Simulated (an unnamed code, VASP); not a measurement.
SiMo3: VASP beside the unnamed code

```
Si Mo
1.0
     4.79311    0.00000    0.00000
     0.00000    4.79311    0.00000
     0.00000    0.00000    4.79311
Si Mo
2 6
Direct
  0.00000 0.00000 0.00000
  0.50000 0.50000 0.50000
  0.25000 0.00000 0.50000
  0.50000 0.75000 0.00000
  0.75000 0.00000 0.50000
  0.50000 0.25000 0.00000
  0.00000 0.50000 0.75000
  0.00000 0.50000 0.25000
```

Change from the starting cell: volume scaled by 0.94, ions relaxed.

Alike in both runs: functional PBE; k mesh 10 × 10 × 10; occupations fermi-dirac, width 0.05 eV; no spin polarisation.

The unnamed code relaxed the structure, and its values are those at the end. VASP's run is a single point on that final structure, the one shown.

|  | VASP | unnamed code |
| --- | --- | --- |
| version | VASP 6.6.1 | unnamed code |
| potentials or method | VASP PAW PBE potentials, release 64 (Si, Mo_sv) | plane-wave PAW, scalar-relativistic |
| plane-wave cutoff (eV) | 520 | 420 |
| valence electrons in the cell | 92 | 92 |

|  | VASP | unnamed code | unnamed code less VASP |
| --- | --- | --- | --- |
| pressure (GPa) | 20.9 | 20.2 | -0.66 |

The functional is the same, so the differences come from potentials, cutoffs and numerics. The unnamed code's warnings: stress scf threshold loose.

How long it took:

- unnamed code: 15 s of wall time on 1 thread of an Intel Xeon 6975P-C (Granite Rapids), started by `dft run input.yaml --threads 1 --pin off --max-ram 3072MiB --backend cpu --events-out ev --progress --plain --runs-dir out`.

Each run was timed once on a host shared with other jobs, which can slow it. The unnamed code's time covers its whole relaxation. The unnamed code was a development build. These times show the scale of the cost.
